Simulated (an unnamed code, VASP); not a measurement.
Ge in VASP and in the unnamed code

```xyz
1
Lattice="1.3826 -2.5951 0.0000 1.3826 2.5951 0.0000 0.0000 0.0000 2.6427" Properties=species:S:1:pos:R:3 pbc="T T T"
Ge    1.3826    0.0000    0.0000
```

Change from the starting cell: strain +0.0300 x Voigt [0, 1, 0, 0, 0, 0], atoms carried along.

Alike in both runs: task single point; functional PBEsol; k mesh 24 × 24 × 22; occupations gaussian, width 0.15 eV; no spin polarisation.

```csv
,VASP,unnamed code
version,VASP 6.6.1,unnamed code
potentials or method,"VASP PAW PBE potentials, release 64 (Ge_d)","scalar-relativistic, plane waves, PAW"
plane-wave cutoff (eV),520,420
valence electrons in the cell,14,14
```

|  | VASP | unnamed code | unnamed code less VASP |
| --- | --- | --- | --- |
| gap on the k mesh at the Fermi level (eV) | none | none | - |
| pressure (GPa) | -2.1 | -1.9 | +0.14 |
| traceless stress, the component that is largest in VASP (GPa) | -2.17 | -2.20 | -0.031 |

VASP's potentials were made for PBE, not for PBEsol. A gap of «none» marks a metal or a gap that the smearing closes.

Cost of the runs:

- unnamed code: 18 s of wall time on 1 thread of an Arm Neoverse V2, started by `dft run input.yaml --threads 1 --pin off --max-ram 2560MiB --backend cpu --events-out ev --progress --plain --runs-dir out`.

Each run was timed once on a shared host, so it is rough. A time includes anything else that the run computed. The unnamed code was a development build. These times show the scale of the cost.
